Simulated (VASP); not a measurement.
# CoSn2 (I4/mcm) in VASP: notebook

CoSn2 is run at these levels: PBEsol; tasks: single point.

All numbers are computed with VASP 6.6.1; they aren't measurements. Logs are shortened: lines on timing, memory, paths and dates and some standing lists are left out, and cuts for length are marked.

## 1. The cell of the first run

Symmetry: I4/mcm, No. 140, tetragonal system. Conventional cell: a = 6.280 Å, b = 6.280 Å, c = 5.398 Å, α = 90.00°, β = 90.00°, γ = 90.00°. Within 3.6 Å of Co (site symmetry 422) lie 2 Co at 2.70 Å and 8 Sn at 2.70 Å. Within 3.6 Å of Sn (site symmetry m2m) lie 4 Co at 2.70 Å and 11 Sn at 2.95 to 3.41 Å.

## 2. Single point, PBEsol

File INCAR:

```
SYSTEM = CoSn2
PREC = Accurate ; ENCUT = 520
EDIFF = 1E-6 ; ISMEAR = 0
SIGMA = 0.15 ; LREAL = .False.
LASPH = .True. ; NELM = 60
ALGO = Fast ; ISIF = 2
LWAVE = .False. ; LCHARG = .False.
GGA = PS ; NBANDS = 46
```

File KPOINTS:

```
regular mesh
0
Gamma
  8 8 8
  0 0 0
```

File POSCAR:

```
CoSn2
1.0
   -3.1397850674      3.1397850674      2.6987582830
    3.1397850674     -3.1397850674      2.6987582830
    3.1397850674      3.1397850674     -2.6987582830
Co Sn
2 4
Direct
    0.2500000000      0.2500000000      0.0000000000
    0.7500000000      0.7500000000      0.0000000000
    0.6663276314      0.1663276314      0.8326552628
    0.1663276314      0.3336723686      0.5000000000
    0.3336723686      0.8336723686      0.1673447372
    0.8336723686      0.6663276314      0.5000000000
```

Potentials or basis: VASP PAW PBE potentials, release 64 (Co, Sn_d).

Launch:

```sh
> cat potpaw_PBE.64/Co/POTCAR potpaw_PBE.64/Sn_d/POTCAR > POTCAR
> mpirun -np 1 vasp_std > vasp.out
```

OUTCAR:

```text
SYSTEM = CoSn2
   PREC = Accurate
   ENCUT = 520
   EDIFF = 1E-6
   ISMEAR = 0
   LREAL = .False.
   LASPH = .True.
   NELM = 60
   ISIF = 2
   GGA = PS

 ion  position               nearest neighbor table
   1  0.250  0.250  0.000-   2 2.70   2 2.70   6 2.70   3 2.70   4 2.70   5 2.70   4 2.70   6 2.70
                             3 2.70   5 2.70
   2  0.750  0.750  0.000-   1 2.70   1 2.70   5 2.70   3 2.70   5 2.70   6 2.70   6 2.70   3 2.70
                             4 2.70   4 2.70
   3  0.666  0.166  0.833-   1 2.70   2 2.70   1 2.70   2 2.70   5 2.95   5 3.08   5 3.08   4 3.31
                             6 3.31   6 3.31   4 3.31   6 3.41   4 3.41   4 3.41   6 3.41
   4  0.166  0.334  0.500-   2 2.70   1 2.70   1 2.70   2 2.70   6 2.95   6 3.08   6 3.08   5 3.31
                             5 3.31   3 3.31   3 3.31   3 3.41   3 3.41   5 3.41   5 3.41
   5  0.334  0.834  0.167-   1 2.70   2 2.70   1 2.70   2 2.70   3 2.95   3 3.08   3 3.08   4 3.31
                             6 3.31   6 3.31   4 3.31   4 3.41   6 3.41   4 3.41   6 3.41
   6  0.834  0.666  0.500-   1 2.70   2 2.70   2 2.70   1 2.70   4 2.95   4 3.08   4 3.08   3 3.31
                             5 3.31   5 3.31   3 3.31   3 3.41   3 3.41   5 3.41   5 3.41

  LATTYP: Found a body centered tetragonal cell.
 ALAT       =     6.2795701348
 C/A-ratio  =     0.8595359953

  Lattice vectors:

 A1 = (  -3.1397850674,   3.1397850674,   2.6987582830)
 A2 = (   3.1397850674,  -3.1397850674,   2.6987582830)
 A3 = (   3.1397850674,   3.1397850674,  -2.6987582830)

Analysis of symmetry for initial positions (statically):
=====================================================================
 Subroutine PRICEL returns:
 Original cell was already a primitive cell.

 Routine SETGRP: Setting up the symmetry group for a
 body centered tetragonal supercell.

 Subroutine GETGRP returns: Found 16 space group operations
 (whereof  8 operations were pure point group operations)
 out of a pool of 16 trial point group operations.

The static configuration has the point symmetry C_4h.
 The point group associated with its full space group is D_4h.

Analysis of symmetry for dynamics (positions and initial velocities):
=====================================================================
 Subroutine PRICEL returns:
 Original cell was already a primitive cell.

 Routine SETGRP: Setting up the symmetry group for a
 body centered tetragonal supercell.

 Subroutine GETGRP returns: Found 16 space group operations
 (whereof  8 operations were pure point group operations)
 out of a pool of 16 trial point group operations.

The dynamic configuration has the point symmetry C_4h.
 The point group associated with its full space group is D_4h.

 Subroutine INISYM returns: Found 16 space group operations
 (whereof  8 operations are pure point group operations),
 and found     1 'primitive' translations

----------------------------------------------------------------------------------------

                                     Primitive cell

  volume of cell :     106.4201

  direct lattice vectors                    reciprocal lattice vectors
    -3.139785067  3.139785067  2.698758283     0.000000000  0.159246569  0.185270390
     3.139785067 -3.139785067  2.698758283     0.159246569  0.000000000  0.185270390
     3.139785067  3.139785067 -2.698758283     0.159246569  0.159246569  0.000000000

  length of vectors
     5.196132871  5.196132871  5.196132871     0.244304292  0.244304292  0.225208658

  position of ions in fractional coordinates (direct lattice)
     0.250000000  0.250000000  0.000000000
     0.750000000  0.750000000  0.000000000
     0.666327631  0.166327631  0.832655263
     0.166327631  0.333672369  0.500000000
     0.333672369  0.833672369  0.167344737
     0.833672369  0.666327631  0.500000000

  ion indices of the primitive-cell ions
   primitive index   ion index
                 1           1
                 2           2
                 3           3
                 4           4
                 5           5
                 6           6

----------------------------------------------------------------------------------------

 KPOINTS: regular mesh

Automatic generation of k-mesh.
 Grid dimensions read from file:
 generate k-points for:    8    8    8

 Generating k-lattice:

  Cartesian coordinates                     Fractional coordinates (reciprocal lattice)
     0.000000000  0.019905821  0.023158799     0.125000000  0.000000000  0.000000000
     0.019905821  0.000000000  0.023158799     0.000000000  0.125000000  0.000000000
     0.019905821  0.019905821  0.000000000     0.000000000  0.000000000  0.125000000

  Length of vectors
     0.030538037  0.030538037  0.028151082

  Shift w.r.t. Gamma in fractional coordinates (k-lattice)
     0.000000000  0.000000000  0.000000000

 Subroutine IBZKPT returns following result:
 ===========================================

 Found     59 irreducible k-points:

 Following reciprocal coordinates:
            Coordinates               Weight
  0.000000  0.000000  0.000000      1.000000
  0.125000  0.000000  0.000000      8.000000
  0.250000  0.000000  0.000000      8.000000
  0.375000 -0.000000  0.000000      8.000000
  0.500000  0.000000  0.000000      4.000000
  0.125000  0.125000  0.000000      8.000000
[... 16 lines left out ...]
  0.250000  0.125000  0.125000     16.000000
  0.375000  0.125000  0.125000      8.000000
 [... further k-points ...]
   k-points           NKPTS =     59   k-points in BZ     NKDIM =     59   number of bands    NBANDS=     46
   number of dos      NEDOS =    301   number of ions     NIONS =      6
   total plane-waves  NPLWV =  64000
   dimension x,y,z NGX =    40 NGY =   40 NGZ =   40
   dimension x,y,z NGXF=    80 NGYF=   80 NGZF=   80
   ions per type =               2   4
   NGX,Y,Z   is equivalent  to a cutoff of  12.80, 12.80, 12.80 a.u.
   NGXF,Y,Z  is equivalent  to a cutoff of  25.60, 25.60, 25.60 a.u.
 SYSTEM =  CoSn2
   PREC   = accura    normal or accurate (medium, high low for compatibility)
   ISTART =      0    job   : 0-new  1-cont  2-samecut
   ICHARG =      2    charge: 1-file 2-atom 10-const
   ISPIN  =      1    spin polarized calculation?
   LNONCOLLINEAR =      F non collinear calculations
   LSORBIT =      F    spin-orbit coupling
   LASPH  =      T    aspherical Exc in radial PAW
   ENCUT  =  520.0 eV  38.22 Ry    6.18 a.u.   9.66  9.66  9.66*2*pi/ulx,y,z
   NELM   =     60;   NELMIN=  2; NELMDL= -5     # of ELM steps
   EDIFF  = 0.1E-05   stopping-criterion for ELM
   LREAL  =      F    real-space projection
   EDIFFG = 0.1E-04   stopping-criterion for IOM
   NSW    =      0    number of steps for IOM
   IBRION =     -1    ionic relax: 0-MD 1-quasi-New 2-CG
   NFREE  =      0    steps in history (QN), initial steepest desc. (CG)
   ISIF   =      2    stress and relaxation
   ISYM   =      2    0-nonsym 1-usesym 2-fastsym
   POTIM  = 0.5000    time-step for ionic-motion
   TEBEG  =    0.0;   TEEND  =   0.0 temperature during run
   PSTRESS=    0.0 pullay stress
   NELECT =      74.0000    total number of electrons
   NUPDOWN=      -1.0000    fix difference up-down
   EMIN   =  10.00;   EMAX   =-10.00  energy-range for DOS
   EFERMI =   0.00;   METHOD = LEGACY
   ISMEAR =     0;   SIGMA  =   0.15  broadening in eV -4-tet -1-fermi 0-gaus
   EFERMI_NEDOS =   21; number of points for ismear=-14 and -15
   IALGO  =     68    algorithm
   IMIX   =      4    mixing-type and parameters
     AMIX     =   0.40;   BMIX     =  1.00
     AMIX_MAG =   1.60;   BMIX_MAG =  1.00
  volume/ion in A,a.u.               =      17.74       119.69
  Fermi-wavevector in a.u.,A,eV,Ry     =   1.450366  2.740793 28.620673  2.103560
  Thomas-Fermi vector in A             =   2.567986
   LORBIT       =      0    0 simple, 1 ext, 2 COOP (PROOUT), +10 PAW based schemes
   GGA     = PS    functional components
   LHFCALC =     F    Hartree Fock is set to
   AEXX    =    0.0000 exact exchange contribution
   IVDW    =     0    specifies the selected vdW correction
   LEPSILON=     F    determine dielectric tensor
   LRPA    =     F    only Hartree local field effects (RPA)
 non-spin polarized calculation
 RMM-DIIS sequential band-by-band and
 Gauss-broadening in eV      SIGMA  =   0.15
  energy-cutoff  :      520.00
  volume of cell :      106.42
 maximum number of plane-waves:      2894
   NGX = 19   NGY = 19   NGZ = 19

 number of electron      73.9999994 magnetization

 Free energy of the ion-electron system (eV)
  ---------------------------------------------------
  ext. energy  EPLUGINS =         0.00000000
  ---------------------------------------------------
  free energy    TOTEN  =       -33.30825190 eV

  energy without entropy =      -33.27278932  energy(sigma->0) =      -33.29052061

 E-fermi :  10.8743     XC(G=0): -12.1040

 val. band max:       10.8520347263   @ k =   0.2500   0.0000   0.0000
 cond. band min:      10.8820170025   @ k =  -0.2500  -0.2500   0.1250
 fundamental gap:      0.0299822762
 Fermi energy:        10.8743131524

 k-point     1 :       0.0000    0.0000    0.0000
  band No.  band energies     occupation
      1     -10.6312      2.00000
      2     -10.6007      2.00000
      3     -10.5777      2.00000
      4     -10.5748      2.00000
      5     -10.5744      2.00000
      6     -10.5744      2.00000
[... 38 lines left out ...]
     45      15.8507      0.00000
     46      16.3389      0.00000

 k-point     2 :       0.1250    0.0000    0.0000
  band No.  band energies     occupation
      1     -10.6382      2.00000
      2     -10.6167      2.00000
      3     -10.6025      2.00000
      4     -10.5887      2.00000
      5     -10.5877      2.00000
      6     -10.5503      2.00000
[... 38 lines left out ...]
     45      15.9844      0.00000
     46      16.5871      0.00000

 k-point     3 :       0.2500    0.0000    0.0000
  band No.  band energies     occupation
      1     -10.6560      2.00000
      2     -10.6535      2.00000
      3     -10.6299      2.00000
      4     -10.5903      2.00000
      5     -10.5575      2.00000
      6     -10.5485      2.00000
[... 1018 lines left out ...]
     45      15.3457      0.00000
     46      16.0985      0.00000

 k-point    24 :       0.3750    0.1250    0.1250
  band No.  band energies     occupation
      1     -10.6754      2.00000
      2     -10.6754      2.00000
      3     -10.6198      2.00000
      4     -10.6198      2.00000
      5     -10.5554      2.00000
      6     -10.5554      2.00000
[... 38 lines left out ...]
     45      15.1618      0.00000
     46      15.1618      0.00000

 [... further k-points ...]
[... 5 lines left out ...]
  --------------------------------------------------------------------------------------
  -------------------------------------------------------------------------------------
  Total       -0.0435933     -0.0435933      0.0453587      0.0000000     -0.0000000      0.0000000
  in kB       -0.6563057     -0.6563057      0.6828845      0.0000000     -0.0000000      0.0000000
  external PRESSURE =      -0.2099090 kB  Pullay stress =       0.0000000 kB

 VOLUME and BASIS-vectors are now :
 -----------------------------------------------------------------------------
  energy-cutoff  :      520.00
  volume of cell :      106.42
      direct lattice vectors                 reciprocal lattice vectors
    -3.139785067  3.139785067  2.698758283     0.000000000  0.159246569  0.185270390
     3.139785067 -3.139785067  2.698758283     0.159246569  0.000000000  0.185270390
     3.139785067  3.139785067 -2.698758283     0.159246569  0.159246569  0.000000000

 POSITION                                       TOTAL-FORCE (eV/Angst)
 -----------------------------------------------------------------------------------
      0.00000      0.00000      1.34938         0.000000     -0.000000     -0.000000
      0.00000      0.00000      4.04814         0.000000     -0.000000     -0.000000
      1.04447      4.18425      0.00000         0.002071      0.002071     -0.000000
      2.09532      1.04447      0.00000        -0.002071      0.002071     -0.000000
      2.09532     -1.04447      2.69876        -0.002071     -0.002071      0.000000
      1.04447      2.09532      2.69876         0.002071     -0.002071     -0.000000
 -----------------------------------------------------------------------------------
    total drift:                               -0.000000     -0.000000      0.000000

  FREE ENERGIE OF THE ION-ELECTRON SYSTEM (eV)
  ---------------------------------------------------
  free  energy   TOTEN  =       -33.3082519022 eV

  energy  without entropy=      -33.2727893236  energy(sigma->0) =      -33.29052061
```

Wall time 5.5 min (1 thread of Intel Xeon Platinum 8259CL at 2.50GHz (Skylake/Cascade Lake), shared host); peak memory 0.39 GiB.

Results:

* Free energy: -33.3083 eV
* Pressure: 0.0 GPa
* Band gap on the k mesh: zero (bands 37 and 38 overlap by 1.65 eV)

Forces in eV/Å, atoms in the order of the input:
```
Co   0.000  0.000  0.000
Co   0.000  0.000  0.000
Sn   0.002  0.002  0.000
Sn  -0.002  0.002  0.000
Sn  -0.002 -0.002  0.000
Sn   0.002 -0.002  0.000
```

Levels at points of the mesh, in eV from the Fermi level:
| k point | band 34 | band 35 | band 36 | band 37 | band 38 | band 39 | band 40 | band 41 |
| --- | --- | --- | --- | --- | --- | --- | --- | --- |
| (0.00, 0.00, 0.00) | -1.34 | -1.15 | -1.07 | -0.59 | -0.59 | 0.42 | 0.50 | 0.50 |
| (0.50, 0.00, 0.00) | -1.03 | -0.72 | -0.72 | 0.22 | 0.22 | 1.98 | 1.98 | 3.31 |
| (0.50, 0.50, 0.00) | -1.13 | -1.08 | -0.71 | -0.59 | 0.74 | 0.85 | 1.43 | 2.95 |
| (0.50, 0.50, 0.50) | -0.70 | -0.70 | 0.26 | 0.27 | 1.66 | 2.68 | 2.71 | 2.71 |

Caveat: the PAW data sets were made with another functional, which shifts forces and pressure a little; spin-orbit coupling is left out, which moves the levels of the heavy elements; the run has no spin polarisation. Spin polarisation is off, so any magnetic state and its effect on volume and gap are missing.

[end of part 1 of 2]
